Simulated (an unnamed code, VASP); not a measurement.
## Two plane-wave programs on NaCaSe6

```
Na Ca Se
1.0
     0.00000    5.78604    5.78604
     5.78604    0.00000    5.78604
     5.78604    5.78604    0.00000
Na Ca Se
1 1 6
Direct
  0.00000 0.00000 0.00000
  0.50000 0.50000 0.50000
  0.75417 0.24583 0.24583
  0.24583 0.75417 0.24583
  0.24583 0.24583 0.75417
  0.24583 0.75417 0.75417
  0.75417 0.24583 0.75417
  0.75417 0.75417 0.24583
```

Alike in both runs: task relaxation of cell and atoms; functional PBE; k mesh 6 × 6 × 6; occupations gaussian, width 0.1 eV; no spin polarisation.

```csv
,VASP,unnamed code
version,VASP 6.6.1,unnamed code
potentials or method,"VASP PAW PBE potentials, release 64 (Na_pv, Ca_sv, Se), cutoff 600 eV","scalar-relativistic, plane waves, PAW"
valence electrons in the cell,53,115
```

|  | VASP | unnamed code | unnamed code less VASP |
| --- | --- | --- | --- |
| gap on the k mesh at the Fermi level, each at its own relaxed structure (eV) | none | none | - |
| relaxed volume (Å³/atom) | 39.27 | 39.22 | -0.045 |
| relaxed length of the cell vector where the two differ most in proportion (Å) | 7.630 | 7.627 | -0.0029 |

A gap of «none» marks a metal or a gap that the smearing closes. VASP's potentials hold 53 valence electrons a cell and the unnamed code's 115, so a difference there can come from the potentials and not from the codes. The unnamed code's warnings: xc potential rough in thin density.

Noted on VASP's run: the volume moved by over 15 %.

Cost of the runs:

|  | VASP | unnamed code |
| --- | --- | --- |
| wall time | not given | 151 s |
| run on | 1 core | 1 thread |
| processor | Intel Xeon 6975P-C (Granite Rapids) | Arm Neoverse V2 |
| launch command | `mpirun -np 1 vasp_std > vasp.out` | `dft run input.yaml --threads 1 --pin off --max-ram 2048MiB --backend cpu --events-out ev --progress --plain --runs-dir out` |

Each run was timed once on a shared host, so it is rough. The unnamed code's time covers its whole relaxation, of 6 steps. The unnamed code was a development build. These times show the scale of the cost.
